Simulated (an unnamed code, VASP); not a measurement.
K2H in VASP and in the unnamed code

```
CELL_PARAMETERS angstrom
-3.64242 3.64242 3.03196
3.64242 -3.64242 3.03196
3.64242 3.64242 -3.03196
ATOMIC_POSITIONS crystal
K 0.66700 0.16700 0.83400
K 0.16700 0.33300 0.50000
K 0.33300 0.83300 0.16600
K 0.83300 0.66700 0.50000
H 0.25000 0.25000 0.00000
H 0.75000 0.75000 0.00000
```

Alike in both runs: task relaxation of cell and atoms; functional PBE; k mesh 4 × 4 × 4; occupations gaussian, width 0.1 eV; no spin polarisation.

|  | VASP | unnamed code |
| --- | --- | --- |
| version | VASP 6.6.1 | unnamed code |
| potentials or method | VASP PAW PBE potentials, release 64 (K_sv, H) | scalar-relativistic, plane waves, PAW |
| plane-wave cutoff (eV) | 600 | 420 |
| valence electrons in the cell | 38 | 38 |

|  | VASP | unnamed code | unnamed code less VASP |
| --- | --- | --- | --- |
| gap on the k mesh at the Fermi level, each at its own relaxed structure (eV) | none | none | - |
| relaxed volume (Å³/atom) | 34.75 | 34.15 | -0.593 |
| relaxed length of the cell vector where the two differ most in proportion (Å) | 6.472 | 6.435 | -0.0369 |

A gap of «none» marks a metal or a gap that the smearing closes.

Noted on VASP's run: the volume moved by over 15 %.

How long it took:

|  | VASP | unnamed code |
| --- | --- | --- |
| wall time | not given | 24 s |
| run on | 1 core | 1 thread |
| processor | Intel Xeon Platinum 8559C (Emerald Rapids) | Arm Neoverse V2 |
| launch command | `mpirun -np 1 vasp_std > vasp.out` | `dft run input.yaml --threads 1 --pin off --max-ram 2560MiB --backend cpu --events-out ev --progress --plain --runs-dir out` |

Each run was timed once on a host shared with other jobs, which can slow it. The unnamed code's time covers its whole relaxation, of 7 steps. The unnamed code was a development build. These times show the scale of the cost.
